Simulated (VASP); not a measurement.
A run of VASP 6.6.1 is set up as follows.

The input INCAR:

```
  PREC = Accurate
  ENCUT = 500
  EDIFF = 1E-6
  ISMEAR = 0
  SIGMA = 0.01
  LREAL = False
  LASPH = True
  NELM = 200
  ALGO = Normal
  ISIF = 2
  LWAVE = False
  LCHARG = False
  MAGMOM = 0 0 0 0 0 0
  LORBIT = 11
  LSORBIT = True
  GGA_COMPAT = False
  LORBMOM = True
  GGA = CA
  NBANDS = 28
```

KPOINTS

```
regular mesh
0
Gamma
  6 6 6
```

The input POSCAR:

```
CsCl
1.0
    3.9692272329      0.0000000000      0.0000000000
    0.0000000000      3.9692272329      0.0000000000
    0.0000000000      0.0000000000      3.9692272329
Cs Cl
1 1
Direct
    0.0025193821      0.0025193821      0.0025193821
    0.5000000000      0.5000000000      0.5000000000
```

Potentials or basis: VASP PAW LDA potentials, release 64 (Cs_sv, Cl).

Launch:

```console
$ cat potpaw_LDA.64/Cs_sv/POTCAR potpaw_LDA.64/Cl/POTCAR > POTCAR
$ mpirun -np 1 vasp_ncl > vasp.out
```

Task: Estimate the pressure.

Result: 0.1 GPa.

Task: Estimate the largest force.

Result: 0.023 eV/Å.

Task: What does it give for the net moment?

Result: 0.00 μB per cell.

Moments on the atoms (μB; x, y, z):
```
Cs  0.00 0.00 0.00
Cl  0.00 0.00 0.00
```

Caveat: the cell differs from its parent crystal (0.01, 0.01] A).

Cost: the LDA single point with spin-orbit coupling behind this (2 atoms in its input) needed 88 s of wall time on one MPI rank of Intel Xeon 6975P-C (Granite Rapids). The host was shared, so the time is rough.
